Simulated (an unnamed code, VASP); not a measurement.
Nb2B3C in VASP and in the unnamed code

```
CELL_PARAMETERS angstrom
4.44855 0.00000 0.00000
-2.22428 3.85256 0.00000
0.00000 0.00000 4.02632
ATOMIC_POSITIONS crystal
Nb 0.33333 0.66667 0.00000
Nb 0.66667 0.33333 0.00000
B 0.50000 0.00000 0.50000
B 0.00000 0.50000 0.50000
B 0.50000 0.50000 0.50000
C 0.00000 0.00000 0.00000
```

Change from the starting cell: species swapped into the NdGa2Pt3 type (P6/mmm, No. 191).

Alike in both runs: functional PBE; k mesh 12 × 12 × 10; occupations gaussian, width 0.1 eV; no spin polarisation.

The unnamed code relaxed the structure, and its values are those at the end. VASP's run is a single point on that final structure, the one shown.

```csv
,VASP,unnamed code
version,VASP 6.6.1,unnamed code
potentials or method,"VASP PAW PBE potentials, release 64 (Nb_sv, B, C)","scalar-relativistic, plane waves, PAW"
plane-wave cutoff (eV),520,420
valence electrons in the cell,39,39
```

```tsv
	VASP	unnamed code	unnamed code less VASP
gap on the k mesh at the Fermi level (eV)	none	none	-
pressure (GPa)	-0.3	0.0	+0.27
```

A gap of «none» marks a metal or a gap that the smearing closes.

How long it took:

- unnamed code: 56 s of wall time on 1 thread of an Intel Xeon at 2.7 GHz, started by `dft run input.yaml --threads 1 --pin off --max-ram 2560MiB --backend cpu --events-out ev --progress --plain --runs-dir out`.

Each run was timed once on a host shared with other jobs, which can slow it. The unnamed code's time covers its whole relaxation, of 5 steps. The unnamed code was a development build.
